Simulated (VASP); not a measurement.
# Cd4SeS3 (P6_3mc) in VASP: relaxation of cell and atoms with PBE

Aim: the relaxation of cell and atoms of Cd4SeS3 with PBE.

All numbers are computed with VASP 6.6.1; they aren't measurements. Logs are shortened: lines on timing, memory, paths and dates and some standing lists are left out, and cuts for length are marked.

## Step 1: The cell of the first run

Symmetry: P6_3mc, No. 186, hexagonal system. Conventional cell: a = 8.501 Å, b = 8.501 Å, c = 6.902 Å, α = 90.00°, β = 90.00°, γ = 120.00°. Within 3.4 Å of Cd (site symmetry m) lie 3 S at 2.57 Å and 1 Se at 2.67 Å. Within 3.4 Å of Cd (site symmetry 3m) lie 3 S at 2.58 Å and 1 Se at 2.68 Å. Within 3.5 Å of Se (site symmetry 3m) lie 4 Cd at 2.67 to 2.68 Å. Within 3.4 Å of S (site symmetry m) lie 4 Cd at 2.57 to 2.58 Å.

## Step 2: Relaxation of cell and atoms, PBE

The input, INCAR:

```
SYSTEM = Cd4SeS3
PREC = Accurate
ENCUT = 600
EDIFF = 1E-7
ISMEAR = 0
SIGMA = 0.02
LREAL = Auto
LASPH = .TRUE.
NELM = 100
ALGO = Normal
ISIF = 3
LWAVE = .FALSE.
LCHARG = .FALSE.
GGA = PE
IBRION = 2
NSW = 100
EDIFFG = -0.01
LUSENCCL = .FALSE.
```

The input, KPOINTS:

```
regular mesh
0
G
  6 6 4
  0 0 0
```

The input, POSCAR:

```
Cd4SeS3
1.0
    8.5009523515      0.0000000000      0.0000000000
   -4.2504761757      7.3620406927      0.0000000000
    0.0000000000      0.0000000000      6.9015560211
Cd Se S
8 2 6
Direct
    0.1621795939      0.8378204061      0.3714458873
    0.1621795939      0.3243591878      0.3714458873
    0.6756408122      0.8378204061      0.3714458873
    0.3333333333      0.6666666667      0.8881904111
    0.8378204061      0.1621795939      0.8714458873
    0.3243591878      0.1621795939      0.8714458873
    0.6666666667      0.3333333333      0.3881904111
    0.8378204061      0.6756408122      0.8714458873
    0.3333333333      0.6666666667      0.5000714156
    0.6666666667      0.3333333333      0.0000714156
    0.1657283936      0.8342716064      0.9991335038
    0.1657283936      0.3314567871      0.9991335038
    0.6685432129      0.8342716064      0.9991335038
    0.8342716064      0.1657283936      0.4991335038
    0.3314567871      0.1657283936      0.4991335038
    0.8342716064      0.6685432129      0.4991335038
```

Potentials or basis: VASP PAW PBE potentials, release 64 (Cd, Se, S).

On the command line:

```console
$ cat potpaw_PBE.64/Cd/POTCAR potpaw_PBE.64/Se/POTCAR potpaw_PBE.64/S/POTCAR > POTCAR
$ mpirun -np 1 vasp_std > vasp.out
```

OUTCAR:

```text
SYSTEM = Cd4SeS3
   PREC = Accurate
   ENCUT = 600
   EDIFF = 1E-7
   ISMEAR = 0
   LREAL = Auto
   LASPH = .TRUE.
   NELM = 100
   ISIF = 3
   GGA = PE
   IBRION = 2
   NSW = 100
   EDIFFG = -0.01

 ion  position               nearest neighbor table
   1  0.162  0.838  0.371-  11 2.57  15 2.57  16 2.57   9 2.67
   2  0.162  0.324  0.371-  12 2.57  15 2.57  14 2.57   9 2.67
   3  0.676  0.838  0.371-  13 2.57  16 2.57  14 2.57   9 2.67
   4  0.333  0.667  0.888-  11 2.58  12 2.58  13 2.58   9 2.68
   5  0.838  0.162  0.871-  14 2.57  13 2.57  12 2.57  10 2.67
   6  0.324  0.162  0.871-  15 2.57  12 2.57  11 2.57  10 2.67
[... 8 lines left out ...]
  15  0.331  0.166  0.499-   6 2.57   2 2.57   1 2.57   7 2.58
  16  0.834  0.669  0.499-   8 2.57   3 2.57   1 2.57   7 2.58

  LATTYP: Found a hexagonal cell.
 ALAT       =     8.5009523515
 C/A-ratio  =     0.8118568057

  Lattice vectors:

 A1 = (   8.5009523515,   0.0000000000,   0.0000000000)
 A2 = (  -4.2504761757,   7.3620406927,   0.0000000000)
 A3 = (   0.0000000000,   0.0000000000,   6.9015560211)

Analysis of symmetry for initial positions (statically):
=====================================================================
 Subroutine PRICEL returns:
 Original cell was already a primitive cell.

 Routine SETGRP: Setting up the symmetry group for a
 hexagonal supercell.

 Subroutine GETGRP returns: Found 12 space group operations
 (whereof  6 operations were pure point group operations)
 out of a pool of 24 trial point group operations.

The static configuration has the point symmetry C_3v.
 The point group associated with its full space group is C_6v.

Analysis of symmetry for dynamics (positions and initial velocities):
=====================================================================
 Subroutine PRICEL returns:
 Original cell was already a primitive cell.

 Routine SETGRP: Setting up the symmetry group for a
 hexagonal supercell.

 Subroutine GETGRP returns: Found 12 space group operations
 (whereof  6 operations were pure point group operations)
 out of a pool of 24 trial point group operations.

The dynamic configuration has the point symmetry C_3v.
 The point group associated with its full space group is C_6v.

 Subroutine INISYM returns: Found 12 space group operations
 (whereof  6 operations are pure point group operations),
 and found     1 'primitive' translations

----------------------------------------------------------------------------------------

                                     Primitive cell
[... 125 lines left out ...]
   PSTRESS=    0.0 pullay stress
   NELECT =     144.0000    total number of electrons
   NUPDOWN=      -1.0000    fix difference up-down
   EMIN   =  10.00;   EMAX   =-10.00  energy-range for DOS
   EFERMI =   0.00;   METHOD = LEGACY
   ISMEAR =     0;   SIGMA  =   0.02  broadening in eV -4-tet -1-fermi 0-gaus
   EFERMI_NEDOS =   21; number of points for ismear=-14 and -15
   IALGO  =     38    algorithm
   IMIX   =      4    mixing-type and parameters
     AMIX     =   0.40;   BMIX     =  1.00
     AMIX_MAG =   1.60;   BMIX_MAG =  1.00
  volume/ion in A,a.u.               =      27.00       182.18
  Fermi-wavevector in a.u.,A,eV,Ry     =   1.135163  2.145146 17.532386  1.288594
  Thomas-Fermi vector in A             =   2.271867
   LORBIT       =      0    0 simple, 1 ext, 2 COOP (PROOUT), +10 PAW based schemes
   GGA     = PE    functional components
   LHFCALC =     F    Hartree Fock is set to
   AEXX    =    0.0000 exact exchange contribution
   IVDW    =     0    specifies the selected vdW correction
   LEPSILON=     F    determine dielectric tensor
   LRPA    =     F    only Hartree local field effects (RPA)
 conjugate gradient relaxation of ions
 non-spin polarized calculation
 Gauss-broadening in eV      SIGMA  =   0.02
  energy-cutoff  :      600.00
  volume of cell :      431.93
 maximum number of plane-waves:     14469
 NGX is ok and might be reduce to    70

--------------------------------------- Ionic step        1  -------------------------------------------

 number of electron     143.9999971 magnetization

 Free energy of the ion-electron system (eV)
  ---------------------------------------------------
  ext. energy  EPLUGINS =         0.00000000
  ---------------------------------------------------
  free energy    TOTEN  =       -47.84740722 eV

  energy without entropy =      -47.84740722  energy(sigma->0) =      -47.84740722

------------------------ aborting loop because EDIFF is reached ----------------------------------------

  FORCE on cell =-STRESS in cart. coord.  units (eV):
  Direction    XX          YY          ZZ          XY          YZ          ZX
  --------------------------------------------------------------------------------------
  -------------------------------------------------------------------------------------
  Total        0.0125087      0.0125087      0.7532992      0.0000000      0.0000000      0.0000000
  in kB        0.0463992      0.0463992      2.7942501      0.0000000      0.0000000      0.0000000
  external PRESSURE =       0.9623495 kB  Pullay stress =       0.0000000 kB
[... 237 lines left out ...]
--------------------------------------- Ionic step        6  -------------------------------------------

 number of electron     143.9999971 magnetization

 Free energy of the ion-electron system (eV)
  ---------------------------------------------------
  ext. energy  EPLUGINS =         0.00000000
  ---------------------------------------------------
  free energy    TOTEN  =       -47.84872794 eV

  energy without entropy =      -47.84872794  energy(sigma->0) =      -47.84872794

 E-fermi :   0.9177     XC(G=0):  -8.8280

 val. band max:        0.7852162130   @ k =   0.0000   0.0000   0.0000
 cond. band min:       1.7212071898   @ k =   0.0000   0.0000   0.0000
 fundamental gap:      0.9359909768
 Fermi energy:         0.9176981611

 k-point     1 :       0.0000    0.0000    0.0000
  band No.  band energies     occupation
      1     -11.3451      2.00000
      2     -11.0046      2.00000
      3     -10.9750      2.00000
      4     -10.9750      2.00000
      5     -10.9670      2.00000
      6     -10.8791      2.00000
[... 1816 lines left out ...]
     83       6.1053      0.00000
     84       6.1053      0.00000
 [bands above 84 left out]

------------------------ aborting loop because EDIFF is reached ----------------------------------------

  FORCE on cell =-STRESS in cart. coord.  units (eV):
  Direction    XX          YY          ZZ          XY          YZ          ZX
  --------------------------------------------------------------------------------------
  -------------------------------------------------------------------------------------
  Total        0.0022939      0.0022939      0.0004224      0.0000000      0.0000000      0.0000000
  in kB        0.0084934      0.0084934      0.0015638      0.0000000      0.0000000      0.0000000
  external PRESSURE =       0.0061835 kB  Pullay stress =       0.0000000 kB
[... 31 lines left out ...]
  FREE ENERGIE OF THE ION-ELECTRON SYSTEM (eV)
  ---------------------------------------------------
  free  energy   TOTEN  =       -47.8487279421 eV

  energy  without entropy=      -47.8487279421  energy(sigma->0) =      -47.84872794

 reached required accuracy - stopping structural energy minimisation
```

Wall time 4.8 min (1 × NVIDIA H100 80GB with 1 thread of Intel Xeon 8481C, shared host); peak memory 1.8 GiB.

What came out:

* Free energy: -47.8487 eV
* Relaxed volume: 27.04 Å³/atom
* Relaxed cell: a = 8.497 Å, b = 8.497 Å, c = 6.920 Å, α = 90.00°, β = 90.00°, γ = 120.00°
* Space group after relaxing (to 0.1 Å): P6_3mc (No. 186)
* Energy gained by relaxing: 0.1 meV/atom
* Ionic steps: 6
* Pressure after relaxing: 0.0 GPa
* Largest force after relaxing: 0.008 eV/Å
* Band gap on the k mesh: 0.94 eV

Forces in eV/Å, atoms in the order of the input:
```
Cd  -0.001  0.000 -0.003
Cd   0.000 -0.001 -0.003
Cd   0.001  0.000 -0.003
Cd   0.000  0.000  0.001
Cd   0.001  0.000 -0.003
Cd  -0.001  0.000 -0.003
Cd   0.000  0.000  0.001
Cd   0.000  0.001 -0.003
Se   0.000  0.000  0.008
Se   0.000  0.000  0.008
S   -0.001  0.001  0.000
S    0.000 -0.002  0.000
S    0.001  0.001  0.000
S    0.001 -0.001  0.000
S   -0.001 -0.001  0.000
S    0.000  0.002  0.000
```

The path:
```csv
step,energy change (eV),largest force (eV/Å),pressure (GPa),volume (Å³)
1,0.0000,0.0283,0.10,431.93
2,-0.0011,0.0191,-0.03,432.94
3,-0.0011,0.0191,-0.03,432.98
4,-0.0012,0.0107,0.00,432.76
5,-0.0013,0.0132,0.02,432.58
6,-0.0013,0.0084,0.00,432.72
```

Final structure:
```
CELL_PARAMETERS angstrom
8.49741 0.00000 0.00000
-4.24871 7.35898 0.00000
0.00000 0.00000 6.91992
ATOMIC_POSITIONS crystal
Cd 0.16243 0.83757 0.37146
Cd 0.16243 0.32487 0.37146
Cd 0.67513 0.83757 0.37146
Cd 0.33333 0.66667 0.88822
Cd 0.83757 0.16243 0.87146
Cd 0.32487 0.16243 0.87146
Cd 0.66667 0.33333 0.38822
Cd 0.83757 0.67513 0.87146
Se 0.33333 0.66667 0.50016
Se 0.66667 0.33333 0.00016
S 0.16576 0.83424 0.99908
S 0.16576 0.33152 0.99908
S 0.66848 0.83424 0.99908
S 0.83424 0.16576 0.49908
S 0.33152 0.16576 0.49908
S 0.83424 0.66848 0.49908
```

Levels at points of the mesh, in eV from the valence-band top:
| k point | band 70 | band 71 | band 72 | band 73 | band 74 | band 75 |
| --- | --- | --- | --- | --- | --- | --- |
| (0.00, 0.00, 0.00) | -0.05 | 0.00 | 0.00 | 0.94 | 2.54 | 3.45 |
| (0.50, 0.00, 0.00) | -0.43 | -0.37 | -0.31 | 2.69 | 2.76 | 3.73 |
| (0.00, 0.00, 0.50) | -0.33 | -0.33 | -0.33 | 2.60 | 2.60 | 3.28 |
| (0.50, 0.00, 0.50) | -0.96 | -0.67 | -0.67 | 3.54 | 3.54 | 3.61 |

A k mesh can miss the band edges.
